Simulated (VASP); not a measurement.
A run of VASP 6.6.1:

The input INCAR:

```
PREC = Accurate ; ENCUT = 520
EDIFF = 1E-6 ; ISMEAR = 0
SIGMA = 0.05 ; LREAL = F
LASPH = T ; NELM = 60
ALGO = Normal ; ISIF = 2
LWAVE = F ; LCHARG = T
GGA = PS ; IVDW = 12
LELF = T ; LVHAR = T
NBANDS = 20
```

KPOINTS

```
regular mesh
0
Gamma
  12 12 12
```

POSCAR

```
WS2
1.0
    1.5114088041      0.8726122799      6.2246004891
   -1.5114088041      0.8726122799      6.2246004891
    0.0000000000     -1.7452245598      6.2246004891
W S
1 2
Direct
    0.9993606434      0.9993606434      0.9993606434
    0.7554860797      0.7554860797      0.7554860797
    0.5764532769      0.5764532769      0.5764532769
```

Potentials or basis: VASP PAW PBE potentials, release 64 (W_sv, S).

Launch:

```bash
$ cat potpaw_PBE.64/W_sv/POTCAR potpaw_PBE.64/S/POTCAR > POTCAR
$ mpirun -np 1 vasp_std > vasp.out
```

Hardware: 1 thread of AMD EPYC 9R45 96-Core Processor (Zen 5), with other jobs on the host.

**Question.** How long does it take, and how much memory?

**Answer.** Wall time 5.7 min on 1 thread of AMD EPYC 9R45 96-Core Processor (Zen 5), with other jobs on the host, peak memory 0.4 GiB. Counts: scf iterations 14, k points 189.
